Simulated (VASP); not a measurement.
A run of VASP 6.6.1 is set up as follows.

INCAR

```
PREC = Accurate ; ENCUT = 520
EDIFF = 1E-6 ; ISMEAR = 0
SIGMA = 0.05 ; LREAL = Auto
LASPH = True ; NELM = 80
ALGO = Normal ; ISIF = 2
LWAVE = False ; LCHARG = False
LDIPOL = True ; IDIPOL = 3
DIPOL = 0.5 0.5 0.285 ; GGA = PE
IVDW = 12 ; NBANDS = 112
LUSENCCL = False
```

Contents of KPOINTS:

```
Automatic mesh
0
Gamma
  4 4 1
```

Contents of POSCAR:

```
C41O
1.0
    7.2946484380      0.0000000000      0.0000000000
   -3.3317658956      7.8620301879      0.0000000000
    0.0000000000      0.0000000000     23.5809581711
C O
41 1
Direct
    0.2500899670      0.1666966556      0.1696283913
    0.2500899670      0.6666966556      0.1696283913
    0.7500899670      0.1666966556      0.1696283913
    0.7500899670      0.6666966556      0.1696283913
    0.2499100331      0.3333033444      0.1696283913
    0.2499100331      0.8333033444      0.1696283913
    0.7499100330      0.3333033444      0.1696283913
    0.7499100331      0.8333033444      0.1696283913
    0.2500899670      0.4166966557      0.2218942371
    0.2500899670      0.9166966557      0.2218942371
    0.7500899670      0.4166966557      0.2218942371
    0.7500899670      0.9166966557      0.2218942371
    0.2499100331      0.0833033444      0.2218942371
    0.2499100331      0.5833033444      0.2218942371
    0.7499100331      0.0833033444      0.2218942371
    0.7499100331      0.5833033444      0.2218942371
    0.2500106166      0.1676584830      0.2741412246
    0.2500106166      0.6676584830      0.2741412246
    0.7500106166      0.1676584830      0.2741412246
    0.7500106166      0.6676584830      0.2741412246
    0.2499893834      0.3323415170      0.2741412246
    0.2499893834      0.8323415170      0.2741412246
    0.7499893834      0.3323415170      0.2741412246
    0.7499893834      0.8323415170      0.2741412246
    0.2500643137      0.4183240206      0.3266192408
    0.2500643137      0.9183240206      0.3266192408
    0.7500643137      0.4183240206      0.3266192408
    0.7500643137      0.9183240206      0.3266192408
    0.2499356863      0.0816759794      0.3266192408
    0.2499356863      0.5816759794      0.3266192408
    0.7499356863      0.0816759794      0.3266192408
    0.7499356863      0.5816759794      0.3266192408
    0.2498811848      0.1772167637      0.3744953071
    0.2498811848      0.6772167637      0.3744953071
    0.7498811848      0.1772167637      0.3744953071
    0.7498811848      0.6772167637      0.3744953071
    0.2501188152      0.3227832363      0.3744953071
    0.2501188152      0.8227832363      0.3744953071
    0.7501188152      0.3227832363      0.3744953071
    0.7501188152      0.8227832363      0.3744953071
    0.6248811848      0.1772167637      0.5504847630
    0.6248811848      0.1772167637      0.5017166005
```

Potentials or basis: VASP PAW PBE potentials, release 64 (C, O).

Run with:

```sh
$ cat potpaw_PBE.64/C/POTCAR potpaw_PBE.64/O/POTCAR > POTCAR
$ mpirun -np 1 vasp_std > vasp.out
```

**Question.** Estimate the dispersion energy per atom.

**Answer.** -0.113 eV.

**Question.** Estimate the band gap on the k mesh.

**Answer.** 0.01 eV (least direct gap 0.03 eV).

Forces in eV/Å, atoms in the order of the input:
```
C   -2.575  6.076  1.103
C   -2.575  6.075  1.103
C   -2.578  6.080  1.102
C   -2.574  6.075  1.104
C    2.575 -6.076  1.103
C    2.575 -6.075  1.103
C    2.578 -6.080  1.102
C    2.574 -6.076  1.104
C   -0.161  0.380 -1.156
C   -0.161  0.380 -1.157
C   -0.162  0.376 -1.155
C   -0.161  0.380 -1.158
C    0.161 -0.380 -1.156
C    0.161 -0.380 -1.157
C    0.160 -0.379 -1.155
C    0.161 -0.381 -1.158
C    0.002 -0.005  0.017
C    0.002 -0.005  0.017
C    0.000 -0.006  0.008
C    0.001 -0.003  0.017
C   -0.003  0.005  0.017
C   -0.002  0.005  0.017
C   -0.006  0.008  0.007
C   -0.001  0.003  0.017
C    0.002  0.019 -0.010
C    0.003  0.021 -0.008
C    0.017 -0.004 -0.001
C    0.004  0.022 -0.012
C   -0.001 -0.020 -0.007
C   -0.003 -0.020 -0.010
C   -0.009 -0.006  0.010
C    0.000 -0.021 -0.012
C    0.035 -0.079  0.049
C    0.036 -0.079  0.050
C    0.047 -0.039 -0.039
C    0.033 -0.077  0.048
C   -0.034  0.079  0.052
C   -0.035  0.080  0.049
C   -0.016  0.076  0.000
C   -0.034  0.077  0.049
C    0.007  0.005 -0.726
O   -0.046 -0.032  0.830
```

Run time: the PBE+D3(BJ) single point behind this (42 atoms in its input) took 3.8 min of wall time on one NVIDIA H100 GPU, with one MPI rank of AMD EPYC 7R13 (Zen 3). The host and GPU were shared with other jobs.
